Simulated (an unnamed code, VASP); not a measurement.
Te in VASP and in the unnamed code

INCAR

```
SYSTEM = Te
PREC = Accurate
ENCUT = 520
EDIFF = 1E-6
ISMEAR = -1
SIGMA = 0.1
LREAL = .False.
LASPH = .True.
NELM = 80
ALGO = Normal
ISIF = 2
LWAVE = .False.
LCHARG = .False.
GGA = PE
NBANDS = 13
```

Contents of KPOINTS:

```
regular mesh
0
Gamma
  10 10 10
  0 0 0
```

POSCAR

```
Te
1.0
    0.0000000000      3.1594918128      3.1594918128
    3.1594918128      0.0000000000      3.1594918128
    3.1594918128      3.1594918128      0.0000000000
Te
2
Direct
   -0.1250000000     -0.1250000000     -0.1250000000
    0.1250000000      0.1250000000      0.1250000000
```

Input for the unnamed code:

```yaml
crystal:
  lattice:
    - [0.0, 3.1594918128, 3.1594918128]
    - [3.1594918128, 0.0, 3.1594918128]
    - [3.1594918128, 3.1594918128, 0.0]
  atoms:
    - { symbol: Te, position: [-0.125, -0.125, -0.125] }
    - { symbol: Te, position: [0.125, 0.125, 0.125] }
kpoints:
  mp_grid: { grid: [10, 10, 10] }
scf:
  occupations: { method: fermi_dirac, width: 0.1 }
hamiltonian:
  xc: pbe
  pseudopotentials: { kind: paw, core: large }
output:
  forces: true
  stress: true
  eigenvalues: true
```

Change from the starting cell: volume scaled by 0.68, PAW files, core large.

Alike in both runs: task single point; functional PBE; k mesh 10 × 10 × 10; occupations fermi-dirac, width 0.1 eV; no spin polarisation.

|  | VASP | unnamed code |
| --- | --- | --- |
| version | VASP 6.6.1 | unnamed code |
| potentials or method | VASP PAW PBE potentials, release 64 (Te) | PAW with other files of the unnamed code's library (core large), scalar-relativistic |
| plane-wave cutoff (eV) | 520 | 420 |
| valence electrons in the cell | 12 | 12 |

```tsv
	VASP	unnamed code	unnamed code less VASP
pressure (GPa)	23.3	23.2	-0.09
```

The unnamed code's warnings: datasets by core.

Neither program's run includes spin-orbit coupling.

How long it took:

|  | VASP | unnamed code |
| --- | --- | --- |
| wall time | not given | 1 s |
| run on | 1 core | 1 thread |
| processor | Intel Xeon Platinum 8259CL (Skylake/Cascade Lake) | Intel Xeon 6975P-C (Granite Rapids) |
| launch command | `mpirun -np 1 vasp_std > vasp.out` | `dft run input.yaml --threads 1 --pin off --max-ram 2048MiB --backend cpu --events-out ev --progress --plain --runs-dir out` |

Each time is that of a single run on a shared host, so it is rough. A run may also have computed things that aren't shown. The unnamed code was a development build. These times show the scale of the cost.
